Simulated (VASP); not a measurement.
**CuI: single point with LDA**

CuI:

```xyz
4
Lattice="3.7332 -3.7111 0.0000 3.7332 3.7111 0.0000 0.0000 0.0000 4.3070" Properties=species:S:1:pos:R:3 pbc="T T T"
Cu    3.7332    0.5905    3.2302
Cu    3.7332   -0.5905    1.0767
I     3.7332   -2.0043    3.2302
I     3.7332    2.0043    1.0767
```

* Program: VASP 6.6.1
* Task: single point
* Functional: LDA
* Potentials or basis: VASP PAW LDA potentials, release 64 (Cu, I)
* Cutoff: 600 eV
* k mesh: 4 × 4 × 6
* Occupations: gaussian, width 0.01 eV
* Spin: non-collinear spin, zero start, spin-orbit coupling
* Starting moments: [[0.0, 0.0, 0.0], [0.0, 0.0, 0.0], [0.0, 0.0, 0.0], [0.0, 0.0, 0.0]] μB
* Dipole correction: no
* Further INCAR settings: ALGO = Normal; EDIFF = 1e-06; NBANDS = 50

The pressure is -2.8 GPa. The largest force is 0.349 eV/Å, the net moment is 0.00 μB per cell and the valence electrons inside the program's atomic spheres are Cu 9.97; I 4.29.

Forces in eV/Å, atoms in the order of the input:
```
Cu   0.000 -0.028  0.000
Cu   0.000  0.028  0.000
I    0.000  0.349  0.000
I    0.000 -0.349  0.000
```

Stress tensor (GPa, compression positive):
```
-1.15  0.00  0.00
 0.00 -3.30  0.00
 0.00  0.00 -4.00
```

Moments on the atoms (μB; x, y, z):
```
Cu  0.00 0.00 0.00
Cu  0.00 0.00 0.00
I   0.00 0.00 0.00
I   0.00 0.00 0.00
```

It took 3.8 min on 1 thread of Intel(R) Xeon(R) 6975P-C (Granite Rapids), with other jobs on the host, peak memory 0.55 GiB.
